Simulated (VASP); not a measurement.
Input of a VASP 6.6.1 run:

POSCAR

```
MgCd2Se3
1.0
    4.3383526718     -0.0000000289      0.0000000000
   -2.1691763109      3.7571236388      0.0000000000
    0.0000000000      0.0000000000     10.5960214000
Mg Cd Se
1 2 3
Direct
    0.0000000000      0.0000000000      0.3310080000
    0.3333333333      0.6666666667      0.0044770000
    0.6666666667      0.3333333333      0.6639380000
    0.6666666667      0.3333333333      0.9166190000
    0.0000000000      0.0000000000      0.5762020000
    0.3333333333      0.6666666667      0.2577560000
```

INCAR.step1

```
SYSTEM = MgCd2Se3
PREC = Accurate
ENCUT = 520
EDIFF = 1E-5
ISMEAR = 0
SIGMA = 0.02
LREAL = .FALSE.
LASPH = .TRUE.
NELM = 80
ALGO = Normal
ISIF = 2
LWAVE = .TRUE.
NBANDS = 31
GGA = PE
KPAR = 4
```

File INCAR.step2:

```
SYSTEM = MgCd2Se3
PREC = Accurate
ENCUT = 520
EDIFF = 1E-7
ISMEAR = 0
SIGMA = 0.02
LREAL = .FALSE.
LASPH = .TRUE.
NELM = 80
ALGO = Normal
ISIF = 2
LWAVE = .FALSE.
LCHARG = .TRUE.
GGA = PE
LHFCALC = .TRUE.
HFSCREEN = 0.2079
PRECFOCK = Fast
LVHAR = .TRUE.
NBANDS = 31
ISTART = 1
KPAR = 4
```

File KPOINTS:

```
regular mesh
0
G
  6 6 2
  0 0 0
```

Potentials or basis: VASP PAW PBE potentials, release 64 (Mg, Cd, Se).

The run is started by

```bash
$ cat potpaw_PBE.64/Mg/POTCAR potpaw_PBE.64/Cd/POTCAR potpaw_PBE.64/Se/POTCAR > POTCAR
$ cp INCAR.step1 INCAR
$ mpirun -np 4 vasp_std > vasp.out
$ cp INCAR.step2 INCAR
$ mpirun -np 4 vasp_std > vasp.out
```

(1) Predict the largest force.

(2) Predict the band gap on the k mesh.

Results:

(1) 0.039 eV/Å.

(2) 1.88 eV.

Caveat: the PAW data sets were made with another functional, which shifts forces and pressure a little.

Cost: the HSE06 single point behind this (6 atoms in its input) took 27 min on 4 MPI ranks of Intel Xeon Platinum 8488C (Sapphire Rapids). The host was shared with other jobs, which can slow a run.
